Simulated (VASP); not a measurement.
Write the native input for VASP 6.6.1 that does the following.

| Item | Value |
| --- | --- |
| Task | single point |
| Functional | r2SCAN |
| Potentials or basis | VASP PAW PBE potentials, release 64 (S, H, La) |
| Cutoff | 550 eV |
| k mesh | 8 × 8 × 8 |
| Occupations | methfessel-paxton, width 0.2605 eV |
| Spin | no spin polarisation |
| Dipole correction | no |
| Further INCAR settings | ALGO = Normal; EDIFF = 1e-06; NBANDS = 23 |

Crystal: LaHS3.

```
S H La
1.0
     4.47382    0.00000    0.00000
     0.00000    4.47382    0.00000
     0.00000    0.00000    4.47382
S H La
3 1 1
Direct
  0.50000 0.50000 0.00000
  0.00000 0.50000 0.50000
  0.50000 0.00000 0.50000
  0.50000 0.50000 0.50000
  0.00000 0.00000 0.00000
```

These files were run (other wordings do the same):

POSCAR

```
LaHS3
1.0
    4.4738150000      0.0000000000      0.0000000000
    0.0000000000      4.4738150000      0.0000000000
    0.0000000000      0.0000000000      4.4738150000
S H La
3 1 1
Direct
    0.5000000000      0.5000000000      0.0000000000
    0.0000000000      0.5000000000      0.5000000000
    0.5000000000      0.0000000000      0.5000000000
    0.5000000000      0.5000000000      0.5000000000
    0.0000000000      0.0000000000      0.0000000000
```

INCAR.step1

```
SYSTEM = LaHS3
ALGO = Normal
EDIFF = 1E-5
ENCUT = 550
GGA = PE
GGA_COMPAT = .FALSE.
ISMEAR = 1
LASPH = .TRUE.
LCHARG = .FALSE.
LMAXMIX = 6
LREAL = .FALSE.
LWAVE = .TRUE.
NBANDS = 23
NELM = 200
PREC = Accurate
SIGMA = 0.2605
```

INCAR.step2

```
SYSTEM = LaHS3
ALGO = Normal
EDIFF = 1E-6
ENCUT = 550
GGA_COMPAT = .FALSE.
ISIF = 2
ISMEAR = 1
ISTART = 1
LASPH = .TRUE.
LCHARG = .TRUE.
LELF = .TRUE.
LMAXMIX = 6
LMIXTAU = .TRUE.
LREAL = .FALSE.
LVHAR = .TRUE.
LWAVE = .FALSE.
METAGGA = R2SCAN
NBANDS = 23
NELM = 200
PREC = Accurate
SIGMA = 0.2605
```

KPOINTS

```
k-points
0
G
  8 8 8
  0 0 0
```

Potentials or basis: VASP PAW PBE potentials, release 64 (S, H, La).

Command:

```sh
$ cat potpaw_PBE.64/S/POTCAR potpaw_PBE.64/H/POTCAR potpaw_PBE.64/La/POTCAR > POTCAR
$ cp INCAR.step1 INCAR
$ mpirun -np 1 vasp_std > vasp.out
$ cp INCAR.step2 INCAR
$ mpirun -np 1 vasp_std > vasp.out
```

Results of the run:

```
Pressure               : -4.5 GPa
Band gap on the k mesh : zero (bands 15 and 16 overlap by 1.08 eV)
```

Caveat: the cell stands under tension; the PAW data sets were made with another functional, which shifts forces and pressure a little; spin-orbit coupling is left out, which moves the levels of the heavy elements.

It took 5.6 min on 1 thread of Intel Xeon 8481C (shared host), peak memory 0.28 GiB.
